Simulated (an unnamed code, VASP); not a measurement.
**TiAl2: VASP beside the unnamed code**

```
CELL_PARAMETERS angstrom
1.91253 -5.91374 0.00000
1.91253 5.91374 0.00000
0.00000 0.00000 3.68960
ATOMIC_POSITIONS crystal
Ti 0.65606 0.34394 0.00000
Ti 0.34394 0.65606 0.00000
Al 0.00000 0.00000 0.00000
Al 0.82698 0.17302 0.50000
Al 0.17302 0.82698 0.50000
Al 0.50000 0.50000 0.50000
```

Change from the starting cell: volume 13.910 Å^3 an atom, stretch along c over the lengths across it, relative to the relaxed cell 0.9480.

Alike in both runs: task single point; functional LDA; k mesh 12 × 12 × 12; occupations gaussian, width 0.15 eV; no spin polarisation.

|  | VASP | unnamed code |
| --- | --- | --- |
| version | VASP 6.6.1 | unnamed code |
| potentials or method | VASP PAW LDA potentials, release 64 (Ti_sv, Al) | scalar-relativistic, plane waves, PAW |
| plane-wave cutoff (eV) | 520 | 520 |
| valence electrons in the cell | 36 | 36 |

VASP gave:

- gap on the k mesh at the Fermi level (eV): none
- pressure (GPa): 12.1
- traceless stress, the component that is largest in VASP (GPa): 5.04
- rms of the force components (eV/Å): 0.026

Question: What did the unnamed code give for the same quantities?

Answer: gap on the k mesh at the Fermi level (eV): none; pressure (GPa): 11.9; traceless stress, the component that is largest in VASP (GPa): 5.05; rms of the force components (eV/Å): 0.025.

The unnamed code warns that its potentials were made for another functional, while VASP's fit it. LDA's correlation is that of Perdew and Zunger in VASP and of Perdew and Wang (1992) in the unnamed code. Atom by atom the forces differ by 0.003 eV/Å (rms over components). A gap of «none» marks a metal or a gap that the smearing closes.

Time and hardware:

|  | VASP | unnamed code |
| --- | --- | --- |
| wall time | not given | 20 s |
| run on | 1 core | 4 threads |
| processor | Intel Xeon Platinum 8259CL (Skylake/Cascade Lake) | Arm Neoverse V1 |
| launch command | `mpirun -np 1 vasp_std > vasp.out` | `dft run input.yaml --threads 4 --pin off --max-ram 8192MiB --backend cpu --events-out ev --progress --plain --runs-dir out` |

Each time is that of a single run on a host shared with other jobs, which can slow it. A run may also have computed things that aren't shown. The unnamed code was a development build. These times show the scale of the cost.
